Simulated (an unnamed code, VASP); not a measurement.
Cs3V in VASP and in the unnamed code

```
Cs V
1.0
     6.46037    0.00000    0.00000
     0.00000    6.46037    0.00000
     0.00000    0.00000    6.46037
Cs V
3 1
Direct
  0.00000 0.50000 0.50000
  0.50000 0.00000 0.50000
  0.50000 0.50000 0.00000
  0.00000 0.00000 0.00000
```

Alike in both runs: functional PBE; k mesh 4 × 4 × 4; occupations gaussian, width 0.1 eV; collinear spin.

The unnamed code relaxed the structure, and its values are those at the end. VASP's run is a single point on that final structure, the one shown.

```csv
,VASP,unnamed code
version,VASP 6.6.1,unnamed code
potentials or method,"VASP PAW PBE potentials, release 64 (Cs_sv, V_sv)","scalar-relativistic, plane waves, PAW"
plane-wave cutoff (eV),520,420
valence electrons in the cell,40,40
```

The unnamed code gave:

```
gap on the k mesh at the Fermi level (eV)                     : none
pressure (GPa)                                                : 0.0
net moment per atom (μB)                                      : 1.19
size of the moment on the site where the two differ most (μB) : 3.96
```

Question: Estimate VASP's values.

Answer: gap on the k mesh at the Fermi level (eV): none; pressure (GPa): 0.0; net moment per atom (μB): 1.19; size of the moment on the site where the two differ most (μB): 3.19.

Site moments also hang on the region over which each program counts them. A gap of «none» marks a metal or a gap that the smearing closes.

Spin-orbit coupling is off throughout.

Run times:

- unnamed code: 97 s of wall time on 1 thread of an Intel Xeon Platinum 8488C (Sapphire Rapids), started by `dft run input.yaml --threads 1 --pin off --max-ram 2560MiB --backend cpu --events-out ev --progress --plain --runs-dir out`.

Each run was timed once on a host shared with other jobs, which can slow it. The unnamed code's time covers its whole relaxation, of 9 steps. The unnamed code was a development build.
